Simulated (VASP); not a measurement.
# ThSi3 (Pm-3m) in VASP: a series of runs

Runs on ThSi3. Level: PBEsol. Tasks: single point.

All numbers are computed with VASP 6.6.1; they aren't measurements. Logs are shortened: lines on timing, memory, paths and dates and some standing lists are left out, and cuts for length are marked.

## (1) The cell of the first run

Symmetry: Pm-3m, No. 221, cubic system. Conventional cell: a = 4.432 Å, b = 4.432 Å, c = 4.432 Å, α = 90.00°, β = 90.00°, γ = 90.00°. Th (site symmetry m-3m) has 12 Si at 3.13 Å within 4.1 Å. Within 4.1 Å of Si (site symmetry 4/mmm) lie 4 Th at 3.13 Å and 8 Si at 3.13 Å.

## (2) Single point, PBEsol

INCAR

```
PREC     = Accurate       # precision mode
ENCUT    = 520            # plane-wave cutoff, eV
EDIFF    = 1E-7           # SCF threshold, eV
ISMEAR   = 0              # smearing method
SIGMA    = 0.05           # smearing width, eV
LREAL    = F              # projectors in reciprocal space
LASPH    = T              # aspherical terms in the spheres
NELM     = 100            # most SCF steps
ALGO     = Normal         # electronic algorithm
ISIF     = 2              # what is computed and relaxed
LWAVE    = F              # write WAVECAR
LCHARG   = F              # write CHGCAR
GGA      = PS             # functional
NBANDS   = 20             # bands
```

KPOINTS

```
Automatic mesh
0
Gamma
  8 8 8
```

POSCAR

```
ThSi3
1.0
    4.4317803460      0.0000000000      0.0000000000
    0.0000000000      4.4317803460      0.0000000000
    0.0000000000      0.0000000000      4.4317803460
Th Si
1 3
Direct
    0.0000000000      0.0000000000      0.0000000000
    0.0000000000      0.5000000000      0.5000000000
    0.5000000000      0.5000000000      0.0000000000
    0.5000000000      0.0000000000      0.5000000000
```

Potentials or basis: VASP PAW PBE potentials, release 64 (Th, Si).

Run with:

```bash
$ cat potpaw_PBE.64/Th/POTCAR potpaw_PBE.64/Si/POTCAR > POTCAR
$ mpirun -np 1 vasp_std > vasp.out
```

OUTCAR:

```text
PREC = Accurate
   ENCUT = 520
   EDIFF = 1E-7
   ISMEAR = 0
   LREAL = F
   LASPH = T
   NELM = 100
   ISIF = 2
   GGA = PS

 ion  position               nearest neighbor table
   1  0.000  0.000  0.000-   2 3.13   3 3.13   4 3.13   2 3.13   4 3.13   2 3.13   3 3.13   2 3.13
                             3 3.13   4 3.13   4 3.13   3 3.13
   2  0.000  0.500  0.500-   1 3.13   3 3.13   4 3.13   1 3.13   3 3.13   1 3.13   4 3.13   1 3.13
                             3 3.13   4 3.13   3 3.13   4 3.13
   3  0.500  0.500  0.000-   1 3.13   2 3.13   4 3.13   2 3.13   4 3.13   1 3.13   4 3.13   4 3.13
                             1 3.13   2 3.13   2 3.13   1 3.13
   4  0.500  0.000  0.500-   1 3.13   2 3.13   3 3.13   1 3.13   3 3.13   2 3.13   3 3.13   3 3.13
                             1 3.13   2 3.13   1 3.13   2 3.13

  LATTYP: Found a simple cubic cell.
 ALAT       =     4.4317803460

  Lattice vectors:

 A1 = (   4.4317803460,   0.0000000000,   0.0000000000)
 A2 = (   0.0000000000,   4.4317803460,   0.0000000000)
 A3 = (   0.0000000000,   0.0000000000,   4.4317803460)

Analysis of symmetry for initial positions (statically):
=====================================================================
 Subroutine PRICEL returns:
 Original cell was already a primitive cell.

 Routine SETGRP: Setting up the symmetry group for a
 simple cubic supercell.

 Subroutine GETGRP returns: Found 48 space group operations
 (whereof 48 operations were pure point group operations)
 out of a pool of 48 trial point group operations.

The static configuration has the point symmetry O_h .

Analysis of symmetry for dynamics (positions and initial velocities):
=====================================================================
 Subroutine PRICEL returns:
 Original cell was already a primitive cell.

 Routine SETGRP: Setting up the symmetry group for a
 simple cubic supercell.

 Subroutine GETGRP returns: Found 48 space group operations
 (whereof 48 operations were pure point group operations)
 out of a pool of 48 trial point group operations.

The dynamic configuration has the point symmetry O_h .

 Subroutine INISYM returns: Found 48 space group operations
 (whereof 48 operations are pure point group operations),
 and found     1 'primitive' translations

----------------------------------------------------------------------------------------

                                     Primitive cell

  volume of cell :      87.0432

  direct lattice vectors                    reciprocal lattice vectors
     4.431780346  0.000000000  0.000000000     0.225642952  0.000000000  0.000000000
     0.000000000  4.431780346  0.000000000     0.000000000  0.225642952  0.000000000
     0.000000000  0.000000000  4.431780346     0.000000000  0.000000000  0.225642952

  length of vectors
     4.431780346  4.431780346  4.431780346     0.225642952  0.225642952  0.225642952

  position of ions in fractional coordinates (direct lattice)
     0.000000000  0.000000000  0.000000000
     0.000000000  0.500000000  0.500000000
     0.500000000  0.500000000  0.000000000
     0.500000000  0.000000000  0.500000000

  ion indices of the primitive-cell ions
   primitive index   ion index
                 1           1
                 2           2
                 3           3
                 4           4

----------------------------------------------------------------------------------------

 KPOINTS: Automatic mesh

Automatic generation of k-mesh.
 Grid dimensions read from file:
 generate k-points for:    8    8    8

 Generating k-lattice:

  Cartesian coordinates                     Fractional coordinates (reciprocal lattice)
     0.028205369  0.000000000  0.000000000     0.125000000  0.000000000  0.000000000
     0.000000000  0.028205369  0.000000000     0.000000000  0.125000000  0.000000000
     0.000000000  0.000000000  0.028205369     0.000000000  0.000000000  0.125000000

  Length of vectors
     0.028205369  0.028205369  0.028205369

  Shift w.r.t. Gamma in fractional coordinates (k-lattice)
     0.000000000  0.000000000  0.000000000

 Subroutine IBZKPT returns following result:
 ===========================================

 Found     35 irreducible k-points:

 Following reciprocal coordinates:
            Coordinates               Weight
  0.000000  0.000000  0.000000      1.000000
  0.125000  0.000000  0.000000      6.000000
  0.250000  0.000000  0.000000      6.000000
  0.375000  0.000000  0.000000      6.000000
  0.500000  0.000000  0.000000      3.000000
  0.125000  0.125000  0.000000     12.000000
[... 16 lines left out ...]
  0.375000  0.375000  0.125000     24.000000
  0.500000  0.375000  0.125000     24.000000
 [... further k-points ...]
   k-points           NKPTS =     35   k-points in BZ     NKDIM =     35   number of bands    NBANDS=     20
   number of dos      NEDOS =    301   number of ions     NIONS =      4
   total plane-waves  NPLWV =  46656
   dimension x,y,z NGX =    36 NGY =   36 NGZ =   36
   dimension x,y,z NGXF=    72 NGYF=   72 NGZF=   72
   ions per type =               1   3
   NGX,Y,Z   is equivalent  to a cutoff of  13.50, 13.50, 13.50 a.u.
   NGXF,Y,Z  is equivalent  to a cutoff of  27.01, 27.01, 27.01 a.u.
 SYSTEM =  unknown system
   PREC   = accura    normal or accurate (medium, high low for compatibility)
   ISTART =      0    job   : 0-new  1-cont  2-samecut
   ICHARG =      2    charge: 1-file 2-atom 10-const
   ISPIN  =      1    spin polarized calculation?
   LNONCOLLINEAR =      F non collinear calculations
   LSORBIT =      F    spin-orbit coupling
   LASPH  =      T    aspherical Exc in radial PAW
   ENCUT  =  520.0 eV  38.22 Ry    6.18 a.u.   8.24  8.24  8.24*2*pi/ulx,y,z
   NELM   =    100;   NELMIN=  2; NELMDL= -5     # of ELM steps
   EDIFF  = 0.1E-06   stopping-criterion for ELM
   LREAL  =      F    real-space projection
   EDIFFG = 0.1E-05   stopping-criterion for IOM
   NSW    =      0    number of steps for IOM
   IBRION =     -1    ionic relax: 0-MD 1-quasi-New 2-CG
   NFREE  =      0    steps in history (QN), initial steepest desc. (CG)
   ISIF   =      2    stress and relaxation
   ISYM   =      2    0-nonsym 1-usesym 2-fastsym
   POTIM  = 0.5000    time-step for ionic-motion
   TEBEG  =    0.0;   TEEND  =   0.0 temperature during run
   PSTRESS=    0.0 pullay stress
   NELECT =      24.0000    total number of electrons
   NUPDOWN=      -1.0000    fix difference up-down
   EMIN   =  10.00;   EMAX   =-10.00  energy-range for DOS
[... 5 lines left out ...]
     AMIX     =   0.40;   BMIX     =  1.00
     AMIX_MAG =   1.60;   BMIX_MAG =  1.00
  volume/ion in A,a.u.               =      21.76       146.85
  Fermi-wavevector in a.u.,A,eV,Ry     =   1.065533  2.013566 15.447526  1.135361
  Thomas-Fermi vector in A             =   2.201088
   LORBIT       =      0    0 simple, 1 ext, 2 COOP (PROOUT), +10 PAW based schemes
   GGA     = PS    functional components
   LHFCALC =     F    Hartree Fock is set to
   AEXX    =    0.0000 exact exchange contribution
   IVDW    =     0    specifies the selected vdW correction
   LEPSILON=     F    determine dielectric tensor
   LRPA    =     F    only Hartree local field effects (RPA)
 non-spin polarized calculation
 Gauss-broadening in eV      SIGMA  =   0.05
  energy-cutoff  :      520.00
  volume of cell :       87.04
 maximum number of plane-waves:      2360
 NGX is ok and might be reduce to    36
   NGX = 17   NGY = 17   NGZ = 17

 number of electron      24.0000000 magnetization

 Free energy of the ion-electron system (eV)
  ---------------------------------------------------
  ext. energy  EPLUGINS =         0.00000000
  ---------------------------------------------------
  free energy    TOTEN  =       -26.25958205 eV

  energy without entropy =      -26.25476652  energy(sigma->0) =      -26.25717428

 E-fermi :   7.1874     XC(G=0): -10.5467

 val. band max:        7.1824733432   @ k =   0.1250   0.1250   0.0000
 cond. band min:       7.2052427419   @ k =   0.5000   0.3750   0.1250
 fundamental gap:      0.0227693987
 Fermi energy:         7.1873532350

 k-point     1 :       0.0000    0.0000    0.0000
  band No.  band energies     occupation
      1     -32.0431      2.00000
      2     -10.0494      2.00000
      3     -10.0494      2.00000
      4     -10.0494      2.00000
      5      -3.3766      2.00000
      6       1.6336      2.00000
[... 12 lines left out ...]
     19       9.3440      0.00000
     20       9.8754      0.00000

 k-point     2 :       0.1250    0.0000    0.0000
  band No.  band energies     occupation
      1     -32.0423      2.00000
      2     -10.1051      2.00000
      3     -10.0442      2.00000
      4     -10.0442      2.00000
      5      -3.2091      2.00000
      6       1.3773      2.00000
[... 12 lines left out ...]
     19       9.7976      0.00000
     20       9.8394      0.00000

 k-point     3 :       0.2500    0.0000    0.0000
  band No.  band energies     occupation
      1     -32.0403      2.00000
      2     -10.2340      2.00000
      3     -10.0316      2.00000
      4     -10.0316      2.00000
      5      -2.7418      2.00000
      6       0.6713      2.00000
[... 12 lines left out ...]
     19      10.2714      0.00000
     20      10.3909      0.00000

 k-point     4 :       0.3750    0.0000    0.0000
  band No.  band energies     occupation
      1     -32.0383      2.00000
      2     -10.3556      2.00000
      3     -10.0189      2.00000
      4     -10.0189      2.00000
      5      -2.0486      2.00000
      6      -0.2545      2.00000
[... 12 lines left out ...]
     19      10.0239      0.00000
     20      10.2276      0.00000

 k-point     5 :       0.5000    0.0000    0.0000
  band No.  band energies     occupation
      1     -32.0374      2.00000
      2     -10.4042      2.00000
      3     -10.0136      2.00000
      4     -10.0136      2.00000
      5      -1.2386      2.00000
      6      -1.1552      2.00000
[... 12 lines left out ...]
     19       9.9895      0.00000
     20      10.0255      0.00000

 k-point     6 :       0.1250    0.1250    0.0000
  band No.  band energies     occupation
      1     -32.0415      2.00000
      2     -10.1066      2.00000
      3     -10.0910      2.00000
      4     -10.0390      2.00000
      5      -3.0474      2.00000
      6       1.3599      2.00000
[... 12 lines left out ...]
     19       9.7913      0.00000
     20      10.0946      0.00000

 k-point     7 :       0.2500    0.1250    0.0000
  band No.  band energies     occupation
      1     -32.0395      2.00000
      2     -10.2261      2.00000
      3     -10.0827      2.00000
      4     -10.0266      2.00000
      5      -2.5966      2.00000
      6       0.7383      2.00000
[... 12 lines left out ...]
     19       9.8217      0.00000
     20      10.3278      0.00000
[... 277 lines left out ...]
 k-point    20 :       0.2500    0.2500    0.1250
  band No.  band energies     occupation
      1     -32.0367      2.00000
      2     -10.2113      2.00000
      3     -10.1818      2.00000
      4     -10.0617      2.00000
      5      -2.0795      2.00000
      6       0.8755      2.00000
[... 12 lines left out ...]
     19      10.3241      0.00000
     20      10.3663      0.00000

 k-point    21 :       0.3750    0.2500    0.1250
  band No.  band energies     occupation
      1     -32.0347      2.00000
      2     -10.3097      2.00000
      3     -10.1748      2.00000
      4     -10.0475      2.00000
      5      -1.5385      2.00000
      6       0.1266      2.00000
[... 12 lines left out ...]
     19      10.0324      0.00000
     20      10.4478      0.00000

 k-point    22 :       0.5000    0.2500    0.1250
  band No.  band energies     occupation
      1     -32.0339      2.00000
      2     -10.3540      2.00000
      3     -10.1669      2.00000
      4     -10.0416      2.00000
      5      -1.0974      2.00000
      6      -0.4118      2.00000
[... 12 lines left out ...]
     19       9.9337      0.00000
     20      10.4340      0.00000

 k-point    23 :       0.3750    0.3750    0.1250
  band No.  band energies     occupation
      1     -32.0328      2.00000
      2     -10.2898      2.00000
      3     -10.2761      2.00000
      4     -10.0338      2.00000
      5      -1.1936      2.00000
      6       0.3053      2.00000
[... 12 lines left out ...]
     19      10.2209      0.00000
     20      10.2499      0.00000

 k-point    24 :       0.5000    0.3750    0.1250
  band No.  band energies     occupation
      1     -32.0320      2.00000
      2     -10.3261      2.00000
      3     -10.2721      2.00000
      4     -10.0280      2.00000
      5      -0.9965      2.00000
      6       0.0947      2.00000
[... 12 lines left out ...]
     19      10.0246      0.00000
     20      10.3365      0.00000

 [... further k-points ...]
[... 5 lines left out ...]
  --------------------------------------------------------------------------------------
  -------------------------------------------------------------------------------------
  Total       -6.5198523     -6.5198523     -6.5198523      0.0000000     -0.0000000      0.0000000
  in kB     -120.0089557   -120.0089557   -120.0089557      0.0000000     -0.0000000      0.0000000
  external PRESSURE =    -120.0089557 kB  Pullay stress =       0.0000000 kB

 VOLUME and BASIS-vectors are now :
 -----------------------------------------------------------------------------
  energy-cutoff  :      520.00
  volume of cell :       87.04
      direct lattice vectors                 reciprocal lattice vectors
     4.431780346  0.000000000  0.000000000     0.225642952  0.000000000  0.000000000
     0.000000000  4.431780346  0.000000000     0.000000000  0.225642952  0.000000000
     0.000000000  0.000000000  4.431780346     0.000000000  0.000000000  0.225642952

 POSITION                                       TOTAL-FORCE (eV/Angst)
 -----------------------------------------------------------------------------------
      0.00000      0.00000      0.00000         0.000000      0.000000      0.000000
      0.00000      2.21589      2.21589         0.000000      0.000000      0.000000
      2.21589      2.21589      0.00000         0.000000      0.000000      0.000000
      2.21589      0.00000      2.21589         0.000000      0.000000      0.000000
 -----------------------------------------------------------------------------------
    total drift:                               -0.000000     -0.000000     -0.000000

  FREE ENERGIE OF THE ION-ELECTRON SYSTEM (eV)
  ---------------------------------------------------
  free  energy   TOTEN  =       -26.2595820507 eV

  energy  without entropy=      -26.2547665183  energy(sigma->0) =      -26.25717428
```

Run time: 62 s. Hardware: 1 thread of Intel Xeon Platinum 8375C at 2.90GHz (Ice Lake), shared host; peak memory 0.25 GiB.

Results:

```
Free energy            : -26.2596 eV
Pressure               : -12.0 GPa
Band gap on the k mesh : zero (bands 12 and 13 overlap by 2.39 eV)
```

Caveat: the cell stands under tension; the PAW data sets were made with another functional, which shifts forces and pressure a little; spin-orbit coupling is left out, which moves the levels of the heavy elements.

## (3) Single point, PBEsol (20.67 Å³/atom)

This run uses another cell than the first one, of 20.67 Å³/atom.

INCAR

```
SYSTEM = ThSi3
ALGO = Normal
EDIFF = 1E-6
ENCUT = 520
GGA = PS
ISIF = 2
ISMEAR = 0
LASPH = .True.
LCHARG = .False.
LREAL = .False.
LWAVE = .False.
NBANDS = 20
NELM = 100
PREC = Accurate
SIGMA = 0.05
```

KPOINTS

```
k-points
0
Gamma
  8 8 8
  0 0 0
```

POSCAR

```
ThSi3
1.0
    4.3566509110      0.0000000000      0.0000000000
    0.0000000000      4.3566509110      0.0000000000
    0.0000000000      0.0000000000      4.3566509110
Th Si
1 3
Direct
    0.0000000000      0.0000000000      0.0000000000
    0.0000000000      0.5000000000      0.5000000000
    0.5000000000      0.5000000000      0.0000000000
    0.5000000000      0.0000000000      0.5000000000
```

Potentials or basis: VASP PAW PBE potentials, release 64 (Th, Si).

Run with:

```bash
$ cat potpaw_PBE.64/Th/POTCAR potpaw_PBE.64/Si/POTCAR > POTCAR
$ mpirun -np 1 vasp_std > vasp.out
```

Wall time 36 s (1 thread of Intel Xeon Platinum 8375C at 2.90GHz (Ice Lake), shared host); peak memory 0.22 GiB.

The run converged. Its results:

| Property | Result |
| --- | --- |
| Free energy | -26.5457 eV |
| Pressure | -8.9 GPa |
| Band gap on the k mesh | zero (bands 12 and 13 overlap by 2.60 eV) |

Levels at points of the mesh, in eV from the Fermi level:
| k point | band 9 | band 10 | band 11 | band 12 | band 13 | band 14 | band 15 | band 16 |
| --- | --- | --- | --- | --- | --- | --- | --- | --- |
| (0.00, 0.00, 0.00) | -2.60 | -2.60 | 0.17 | 0.17 | 0.17 | 1.25 | 1.25 | 1.25 |
| (0.50, 0.00, 0.00) | -3.29 | -2.94 | -0.51 | -0.51 | 0.30 | 0.59 | 1.86 | 2.35 |
| (0.50, 0.50, 0.00) | -2.19 | -2.19 | -0.83 | -0.76 | 0.15 | 0.15 | 2.51 | 2.51 |
| (0.50, 0.50, 0.50) | -2.27 | -2.27 | -2.27 | 2.06 | 2.13 | 2.13 | 2.13 | 2.78 |

Caveat: the cell stands under tension; the PAW data sets were made with another functional, which shifts forces and pressure a little; spin-orbit coupling is left out, which moves the levels of the heavy elements.

## (4) Single point, PBEsol (18.66 Å³/atom)

This run uses another cell than the first one, of 18.66 Å³/atom.

Edit INCAR of step 3 so:

```diff
@@ -1,4 +1,4 @@
 SYSTEM = ThSi3
-ALGO = Normal
-EDIFF = 1E-6
+ALGO = Fast
+EDIFF = 1E-7
 ENCUT = 520
```

KPOINTS is that of step 3.

POSCAR

```
ThSi3
1.0
    4.2101913288      0.0000000000      0.0000000000
    0.0000000000      4.2101913288      0.0000000000
    0.0000000000      0.0000000000      4.2101913288
Th Si
1 3
Direct
    0.0000000000      0.0000000000      0.0000000000
    0.0000000000      0.5000000000      0.5000000000
    0.5000000000      0.5000000000      0.0000000000
    0.5000000000      0.0000000000      0.5000000000
```

Run with:

```bash
$ cat potpaw_PBE.64/Th/POTCAR potpaw_PBE.64/Si/POTCAR > POTCAR
$ mpirun -np 1 vasp_std > vasp.out
```

It took 64 s on 1 thread of Intel Xeon Platinum 8375C at 2.90GHz (Ice Lake), shared host; peak memory 0.22 GiB.

Results (log left out):

```
Free energy            : -26.7951 eV
Pressure               : -0.1 GPa
Band gap on the k mesh : zero (bands 12 and 13 overlap by 2.95 eV)
```

Levels at points of the mesh, in eV from the Fermi level:
```tsv
k point	band 10	band 11	band 12	band 13	band 14	band 15
(0.00, 0.00, 0.00)	-2.77	0.11	0.11	0.11	1.19	1.19
(0.50, 0.00, 0.00)	-3.34	-0.55	-0.55	0.26	1.01	1.93
(0.50, 0.50, 0.00)	-2.48	-1.11	-0.77	0.21	0.21	2.73
(0.50, 0.50, 0.50)	-2.14	-2.14	2.35	2.35	2.35	2.45
```

Caveat: the PAW data sets were made with another functional, which shifts forces and pressure a little; spin-orbit coupling is left out, which moves the levels of the heavy elements.

(Part 1 of 2 ends here.)

The gap in the log of VASP goes by the Fermi energy; the results here count the filled bands.